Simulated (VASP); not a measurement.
Write the native input for VASP 6.6.1 that does the following.

```
Task                   : single point
Functional             : PBE
Dispersion             : D3(BJ)
Potentials or basis    : VASP PAW PBE potentials, release 64 (Sn_d, O)
Cutoff                 : 520 eV
k mesh                 : 12 × 12 × 10
Occupations            : gaussian, width 0.1 eV
Spin                   : no spin polarisation
Dipole correction      : no
Further INCAR settings : ALGO = Normal; EDIFF = 1e-07; NBANDS = 28
```

The structure of SnO lies in POSCAR:

```
SnO
1.0
    3.8370962910      0.0000000000      0.0000000000
    0.0000000000      3.8370962910      0.0000000000
    0.0000000000      0.0000000000      4.7621297975
Sn O
2 2
Direct
    0.0000000000      0.5000000000      0.2432421468
    0.5000000000      0.0000000000      0.7567578532
    0.0000000000      0.0000000000      0.0000000000
    0.5000000000      0.5000000000      0.0000000000
```

The input as run:

INCAR

```
SYSTEM = SnO
PREC = Accurate
ENCUT = 520
EDIFF = 1E-7
ISMEAR = 0
SIGMA = 0.1
LREAL = .False.
LASPH = .True.
NELM = 60
ALGO = Normal
ISIF = 2
LWAVE = .False.
LCHARG = .False.
GGA = PE
IVDW = 12
NBANDS = 28
```

KPOINTS

```
Automatic mesh
0
Gamma
  12 12 10
  0 0 0
```

Potentials or basis: VASP PAW PBE potentials, release 64 (Sn_d, O).

The run is started by

```sh
$ cat potpaw_PBE.64/Sn_d/POTCAR potpaw_PBE.64/O/POTCAR > POTCAR
$ mpirun -np 1 vasp_std > vasp.out
```

Results of the run:

The pressure is 0.2 GPa, the largest force is 0.082 eV/Å and the dispersion energy per atom is -0.235 eV.

Caveat: pairwise dispersion overbinds metals, which lowers pressure and volume.

Run time: 7.4 min on 1 thread of AMD EPYC 7R13, with other jobs on the host, peak memory 0.35 GiB.
